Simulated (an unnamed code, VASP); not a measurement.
# ZnSn2N3 in VASP and in the unnamed code

INCAR

```
PREC = Accurate ; ENCUT = 600
EDIFF = 1E-6 ; ISMEAR = 0
SIGMA = 0.1 ; LREAL = F
LASPH = T ; NELM = 100
ALGO = Normal ; ISIF = 3
LWAVE = F ; LCHARG = F
GGA = PE ; IBRION = 2
NSW = 90 ; EDIFFG = -0.04
```

File KPOINTS:

```
Automatic mesh
0
Gamma
  6 6 6
```

File POSCAR:

```
ZnSn2N3
1.0
    2.6842970800      1.5497796400      4.2480560700
   -2.6842970800      1.5497796400      4.2480560700
    0.0000000000     -3.0995592800      4.2480560700
Zn Sn N
1 2 3
Direct
    0.0000000000      0.0000000000      0.0000000000
    0.6237660100      0.6237660100      0.6237660100
    0.3762339900      0.3762339900      0.3762339900
    0.0000000000      0.5000000000      0.0000000000
    0.5000000000      0.0000000000      0.0000000000
    0.0000000000      0.0000000000      0.5000000000
```

Input for the unnamed code:

```yaml
crystal:
  lattice:
    - [2.68429708, 1.54977964, 4.24805607]
    - [-2.68429708, 1.54977964, 4.24805607]
    - [0.0, -3.09955928, 4.24805607]
  atoms:
    - { symbol: Zn, position: [0.0, 0.0, 0.0] }
    - { symbol: Sn, position: [0.62376601, 0.62376601, 0.62376601] }
    - { symbol: Sn, position: [0.37623399, 0.37623399, 0.37623399] }
    - { symbol: "N", position: [0.0, 0.5, 0.0] }
    - { symbol: "N", position: [0.5, 0.0, 0.0] }
    - { symbol: "N", position: [0.0, 0.0, 0.5] }
basis:
  ecutwfc: 420
kpoints:
  mp_grid: { grid: [6, 6, 6] }
hamiltonian:
  xc: pbe
scf:
  occupations: { method: gaussian, width: 0.1 }
  lower_state_search: "off"
output:
  forces: true
  stress: true
  eigenvalues: true
relax:
  adjacent_minimum: "off"
  f_tol: 0.04
  max_steps: 70
  cell: { stress_tol: 0.4 }
```

Change from the starting cell: species swapped into the Er2Al3Cu type (R-3m, No. 166).

Alike in both runs: task relaxation of cell and atoms; functional PBE; k mesh 6 × 6 × 6; occupations gaussian, width 0.1 eV; no spin polarisation.

|  | VASP | unnamed code |
| --- | --- | --- |
| version | VASP 6.6.1 | unnamed code |
| potentials or method | VASP PAW PBE potentials, release 64 (Zn, Sn_d, N), cutoff 600 eV | scalar-relativistic, plane waves, PAW |
| valence electrons in the cell | 55 | 55 |

|  | VASP | unnamed code | unnamed code less VASP |
| --- | --- | --- | --- |
| gap on the k mesh at the Fermi level, each at its own relaxed structure (eV) | none | none | - |
| relaxed volume (Å³/atom) | 14.01 | 14.00 | -0.016 |
| relaxed cell length with the largest relative difference (Å) | 4.397 | 4.394 | -0.0022 |

A gap of «none» marks a metal or a gap that the smearing closes.

Noted on VASP's run: the volume moved by over 15 %.

How long it took:

|  | VASP | unnamed code |
| --- | --- | --- |
| wall time | not given | 129 s |
| run on | 1 core | 1 thread |
| processor | Intel Xeon Platinum 8488C (Sapphire Rapids) | Intel Xeon at 2.7 GHz |
| launch command | `mpirun -np 1 vasp_std > vasp.out` | `dft run input.yaml --threads 1 --pin off --max-ram 2560MiB --backend cpu --events-out ev --progress --plain --runs-dir out` |

Each time is that of a single run on a host shared with other jobs, which can slow it. The unnamed code's time covers its whole relaxation, of 15 steps. The unnamed code was a development build.
